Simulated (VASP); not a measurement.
# CdSe (F-43m) in VASP: single point with PBE

Aim: the single point of CdSe with PBE.

Program: VASP 6.6.1. These are calculated values, not measurements. Logs are shortened: lines on timing, memory, paths and dates and some standing lists are left out, and cuts for length are marked.

**1. The cell of the first run**

Symmetry: F-43m, No. 216, cubic system. The conventional cell has a = 6.141 Å, b = 6.141 Å, c = 6.141 Å, α = 90.00°, β = 90.00°, γ = 90.00°. Within 3.5 Å of Cd (site symmetry -43m) lie 4 Se at 2.66 Å. Se (site symmetry -43m) has 4 Cd at 2.66 Å within 3.5 Å.

**2. Single point, PBE**

File INCAR:

```
SYSTEM = CdSe
PREC = Accurate ; ENCUT = 500
EDIFF = 1E-6 ; ISMEAR = -1
SIGMA = 0.05 ; LREAL = .FALSE.
LASPH = .TRUE. ; NELM = 120
ALGO = Normal ; ISIF = 2
LWAVE = .FALSE. ; LCHARG = .FALSE.
GGA = PE ; NBANDS = 16
GGA_COMPAT = .FALSE.
```

File KPOINTS:

```
regular mesh
0
G
  9 9 9
  0 0 0
```

File POSCAR:

```
CdSe
1.0
    0.0000000000      3.0702711986      3.0702711986
    3.0702711986      0.0000000000      3.0702711986
    3.0702711986      3.0702711986      0.0000000000
Cd Se
1 1
Direct
    0.0000000000      0.0000000000      0.0000000000
    0.7500000000      0.7500000000      0.7500000000
```

Potentials or basis: VASP PAW PBE potentials, release 64 (Cd, Se).

Launch:

```
> cat potpaw_PBE.64/Cd/POTCAR potpaw_PBE.64/Se/POTCAR > POTCAR
> mpirun -np 1 vasp_std > vasp.out
```

OUTCAR:

```text
SYSTEM = CdSe
   PREC = Accurate
   ENCUT = 500
   EDIFF = 1E-6
   ISMEAR = -1
   LREAL = .FALSE.
   LASPH = .TRUE.
   NELM = 120
   ISIF = 2
   GGA = PE

 ion  position               nearest neighbor table
   1  0.000  0.000  0.000-   2 2.66   2 2.66   2 2.66   2 2.66
   2  0.750  0.750  0.750-   1 2.66   1 2.66   1 2.66   1 2.66

  LATTYP: Found a face centered cubic cell.
 ALAT       =     6.1405423972

  Lattice vectors:

 A1 = (   0.0000000000,   3.0702711986,   3.0702711986)
 A2 = (   3.0702711986,   0.0000000000,   3.0702711986)
 A3 = (   3.0702711986,   3.0702711986,   0.0000000000)

Analysis of symmetry for initial positions (statically):
=====================================================================
 Subroutine PRICEL returns:
 Original cell was already a primitive cell.

 Routine SETGRP: Setting up the symmetry group for a
 face centered cubic supercell.

 Subroutine GETGRP returns: Found 24 space group operations
 (whereof 24 operations were pure point group operations)
 out of a pool of 48 trial point group operations.

The static configuration has the point symmetry T_d .

Analysis of symmetry for dynamics (positions and initial velocities):
=====================================================================
 Subroutine PRICEL returns:
 Original cell was already a primitive cell.

 Routine SETGRP: Setting up the symmetry group for a
 face centered cubic supercell.

 Subroutine GETGRP returns: Found 24 space group operations
 (whereof 24 operations were pure point group operations)
 out of a pool of 48 trial point group operations.

The dynamic configuration has the point symmetry T_d .

 Subroutine INISYM returns: Found 24 space group operations
 (whereof 24 operations are pure point group operations),
 and found     1 'primitive' translations

----------------------------------------------------------------------------------------

                                     Primitive cell

  volume of cell :      57.8842

  direct lattice vectors                    reciprocal lattice vectors
     0.000000000  3.070271199  3.070271199    -0.162852063  0.162852063  0.162852063
     3.070271199  0.000000000  3.070271199     0.162852063 -0.162852063  0.162852063
     3.070271199  3.070271199  0.000000000     0.162852063  0.162852063 -0.162852063

  length of vectors
[... 79 lines left out ...]
   LASPH  =      T    aspherical Exc in radial PAW
   ENCUT  =  500.0 eV  36.75 Ry    6.06 a.u.   7.92  7.92  7.92*2*pi/ulx,y,z
   NELM   =    120;   NELMIN=  2; NELMDL= -5     # of ELM steps
   EDIFF  = 0.1E-05   stopping-criterion for ELM
   LREAL  =      F    real-space projection
   EDIFFG = 0.1E-04   stopping-criterion for IOM
   NSW    =      0    number of steps for IOM
   IBRION =     -1    ionic relax: 0-MD 1-quasi-New 2-CG
   NFREE  =      0    steps in history (QN), initial steepest desc. (CG)
   ISIF   =      2    stress and relaxation
   ISYM   =      2    0-nonsym 1-usesym 2-fastsym
   POTIM  = 0.5000    time-step for ionic-motion
   TEBEG  =    0.0;   TEEND  =   0.0 temperature during run
   PSTRESS=    0.0 pullay stress
   NELECT =      18.0000    total number of electrons
   NUPDOWN=      -1.0000    fix difference up-down
   EMIN   =  10.00;   EMAX   =-10.00  energy-range for DOS
   EFERMI =   0.00;   METHOD = LEGACY
   ISMEAR =    -1;   SIGMA  =   0.05  broadening in eV -4-tet -1-fermi 0-gaus
   EFERMI_NEDOS =   21; number of points for ismear=-14 and -15
   IALGO  =     38    algorithm
   IMIX   =      4    mixing-type and parameters
     AMIX     =   0.40;   BMIX     =  1.00
     AMIX_MAG =   1.60;   BMIX_MAG =  1.00
  volume/ion in A,a.u.               =      28.94       195.31
  Fermi-wavevector in a.u.,A,eV,Ry     =   1.109121  2.095935 16.737199  1.230149
  Thomas-Fermi vector in A             =   2.245657
   LORBIT       =      0    0 simple, 1 ext, 2 COOP (PROOUT), +10 PAW based schemes
   GGA     = PE    functional components
   LHFCALC =     F    Hartree Fock is set to
   AEXX    =    0.0000 exact exchange contribution
   IVDW    =     0    specifies the selected vdW correction
   LEPSILON=     F    determine dielectric tensor
   LRPA    =     F    only Hartree local field effects (RPA)
 non-spin polarized calculation
  energy-cutoff  :      500.00
  volume of cell :       57.88
 maximum number of plane-waves:      1484
   NGX = 15   NGY = 15   NGZ = 15

 number of electron      18.0000008 magnetization

 Free energy of the ion-electron system (eV)
  ---------------------------------------------------
  ext. energy  EPLUGINS =         0.00000000
  ---------------------------------------------------
  free energy    TOTEN  =        -5.49086371 eV

  energy without entropy =       -5.49084371  energy(sigma->0) =       -5.49085371

 E-fermi :   1.0397     XC(G=0):  -8.7567

 val. band max:        0.7183588035   @ k =   0.0000   0.0000   0.0000
 cond. band min:       1.2680211730   @ k =   0.0000   0.0000   0.0000
 fundamental gap:      0.5496623695
 Fermi energy:         1.0396659114

 k-point     1 :       0.0000    0.0000    0.0000
  band No.  band energies     occupation
      1     -11.7189      2.00000
      2      -7.1233      2.00000
      3      -7.1233      2.00000
      4      -7.1233      2.00000
      5      -6.7788      2.00000
      6      -6.7788      2.00000
[... 433 lines left out ...]
      3      -6.8913      2.00000
      4      -6.8913      2.00000
      5      -6.7265      2.00000
      6      -6.4800      2.00000
[... 8 lines left out ...]
     15      13.0086      0.00000
     16      14.1869      0.00000

 [... further k-points ...]

------------------------ aborting loop because EDIFF is reached ----------------------------------------

  FORCE on cell =-STRESS in cart. coord.  units (eV):
  Direction    XX          YY          ZZ          XY          YZ          ZX
  --------------------------------------------------------------------------------------
  -------------------------------------------------------------------------------------
  Total        0.5664201      0.5664201      0.5664201      0.0000000      0.0000000      0.0000000
  in kB       15.6779415     15.6779415     15.6779415      0.0000000      0.0000000      0.0000000
  external PRESSURE =      15.6779415 kB  Pullay stress =       0.0000000 kB

 VOLUME and BASIS-vectors are now :
 -----------------------------------------------------------------------------
  energy-cutoff  :      500.00
  volume of cell :       57.88
      direct lattice vectors                 reciprocal lattice vectors
     0.000000000  3.070271199  3.070271199    -0.162852063  0.162852063  0.162852063
     3.070271199  0.000000000  3.070271199     0.162852063 -0.162852063  0.162852063
     3.070271199  3.070271199  0.000000000     0.162852063  0.162852063 -0.162852063

 POSITION                                       TOTAL-FORCE (eV/Angst)
 -----------------------------------------------------------------------------------
      0.00000      0.00000      0.00000         0.000000      0.000000     -0.000000
      4.60541      4.60541      4.60541        -0.000000     -0.000000      0.000000
 -----------------------------------------------------------------------------------
    total drift:                               -0.000000     -0.000000     -0.000000

  FREE ENERGIE OF THE ION-ELECTRON SYSTEM (eV)
  ---------------------------------------------------
  free  energy   TOTEN  =        -5.4908637132 eV

  energy  without entropy=       -5.4908437108  energy(sigma->0) =       -5.49085371
```

OSZICAR:

```text
N       E                     dE             d eps       ncg     rms          rms(c)
DAV:   1     0.104122289557E+03    0.10412E+03   -0.86732E+03  1152   0.981E+02
DAV:   2    -0.184914315085E+01   -0.10597E+03   -0.10028E+03  1384   0.242E+02
DAV:   3    -0.585257848216E+01   -0.40034E+01   -0.39977E+01  1304   0.488E+01
DAV:   4    -0.586983431528E+01   -0.17256E-01   -0.17255E-01  1392   0.327E+00
DAV:   5    -0.586994309392E+01   -0.10878E-03   -0.10878E-03  1360   0.225E-01    0.586E+00
DAV:   6    -0.551089985835E+01    0.35904E+00   -0.54663E-01  1664   0.867E+00    0.468E+00
DAV:   7    -0.548962184844E+01    0.21278E-01   -0.14039E-01  1328   0.248E+00    0.203E+00
DAV:   8    -0.549054734468E+01   -0.92550E-03   -0.12951E-02  1280   0.137E+00    0.246E-01
DAV:   9    -0.549074670183E+01   -0.19936E-03   -0.13854E-03  1384   0.471E-01    0.465E-02
DAV:  10    -0.549081396266E+01   -0.67261E-04   -0.15302E-04  1384   0.153E-01    0.433E-02
DAV:  11    -0.549086397396E+01   -0.50011E-04   -0.81941E-05  1400   0.569E-02    0.164E-02
DAV:  12    -0.549086371323E+01    0.26073E-06   -0.19233E-06  1152   0.164E-02
   1 F= -.54908637E+01 E0= -.54908537E+01  d E =-.200024E-04
```

stdout:

```text
POSCAR found type information on POSCAR CdSe
 POSCAR found :  2 types and       2 ions
 scaLAPACK will be used
 LDA part: xc-table for (Slater+PW92), standard interpolation
 POSCAR, INCAR and KPOINTS ok, starting setup
 FFT: planning ... GRIDC
 FFT: planning ... GRID_SOFT
 FFT: planning ... GRID
 WAVECAR not read
 entering main loop
```

Run time: 38 s. Hardware: 1 thread of Intel Xeon 8259CL, shared host; peak memory 0.19 GiB.

Results:

| Item | Value |
| --- | --- |
| Free energy | -5.4909 eV |
| Pressure | 1.6 GPa |
| Band gap on the k mesh | 0.55 eV |

Levels at points of the mesh, in eV from the valence-band top:
| k point | band 7 | band 8 | band 9 | band 10 | band 11 | band 12 |
| --- | --- | --- | --- | --- | --- | --- |
| (0.00, 0.00, 0.00) | 0.00 | 0.00 | 0.00 | 0.55 | 5.93 | 5.93 |

Caveat: semilocal functionals underestimate gaps, and a narrow one can read as zero.
